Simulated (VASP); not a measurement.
Input of a VASP 6.6.1 run:

INCAR

```
ALGO = Normal
DIPOL = 0.5 0.5 0.500
EDIFF = 1E-7
EDIFFG = -0.03
ENCUT = 520
GGA = PE
IBRION = 2
IDIPOL = 3
ISIF = 2
ISMEAR = 0
KPAR = 2
LASPH = T
LCHARG = F
LDIPOL = T
LREAL = F
LWAVE = F
NELM = 100
NSW = 90
PREC = Accurate
SIGMA = 0.1
```

The input KPOINTS:

```
k-points
0
Gamma
  2 3 1
```

The input POSCAR:

```
InSb
1.0
    9.3830948347      0.0000000000      0.0000000000
    0.0000000000      6.6348499861      0.0000000000
    0.0000000000      0.0000000000     20.6915474173
In Sb
6 6
Selective dynamics
Direct
    0.2500000000      0.5000000000      0.3866313059  F F F
    0.7500000000      0.5000000000      0.3866313059  F F F
    0.5000000000      0.0000000000      0.5000000000  T T T
    0.0000000000      0.0000000000      0.5000000000  T T T
    0.7500000000      0.5000000000      0.6133686941  T T T
    0.2500000000      0.5000000000      0.6133686941  T T T
    0.5000000000      0.2500000000      0.3866313059  F F F
    0.0000000000      0.2500000000      0.3866313059  F F F
    0.7500000000      0.7500000000      0.5000000000  T T T
    0.2500000000      0.7500000000      0.5000000000  T T T
    0.0000000000      0.2500000000      0.6133686941  T T T
    0.5000000000      0.2500000000      0.6133686941  T T T
```

Potentials or basis: VASP PAW PBE potentials, release 64 (In_d, Sb).

Run with:

```sh
$ cat potpaw_PBE.64/In_d/POTCAR potpaw_PBE.64/Sb/POTCAR > POTCAR
$ mpirun -np 4 vasp_std > vasp.out
```

Task: What does it give for the energy gained by relaxing?

Result: 120.6 meV/atom.

Task: Predict the band gap on the k mesh.

Result: 0.21 eV.

Step by step:
```tsv
step	energy change (eV)	largest force on free atoms (eV/Å)	pressure (GPa)
1	0.0000	0.7788	-0.08
2	-0.1461	0.6927	-0.08
3	-0.4749	0.6551	-0.07
4	-0.6339	1.1263	-0.06
5	-0.6586	0.9903	-0.06
6	-0.7939	0.9606	-0.13
7	-1.0656	0.9168	-0.34
8	-0.7868	1.3448	-0.79
9	-1.1056	0.8985	-0.46
10	-1.2247	0.5917	-0.47
11	-1.3142	0.2255	-0.46
12	-1.3268	0.1581	-0.46
13	-1.3488	0.2325	-0.46
14	-1.3507	0.2760	-0.46
15	-1.3615	0.2332	-0.45
16	-1.3821	0.1893	-0.40
17	-1.3692	0.3995	-0.30
18	-1.3858	0.2281	-0.36
19	-1.4025	0.1852	-0.34
20	-1.4260	0.1534	-0.27
21	-1.4265	0.1752	-0.26
22	-1.4364	0.0604	-0.25
23	-1.4378	0.0850	-0.24
24	-1.4402	0.0481	-0.27
25	-1.4405	0.0750	-0.28
26	-1.4421	0.0536	-0.29
27	-1.4432	0.0559	-0.31
28	-1.4445	0.0449	-0.31
29	-1.4463	0.0342	-0.31
30	-1.4464	0.0366	-0.31
31	-1.4471	0.0271	-0.31
```

Caveat: semilocal functionals underestimate gaps, and a narrow one can read as zero; spin-orbit coupling is left out, which moves the levels of the heavy elements.

The PBE relaxation behind this (12 atoms in its input) took 78 min on 4 MPI ranks of Intel Xeon Platinum 8488C (Sapphire Rapids). The host was shared with other jobs.
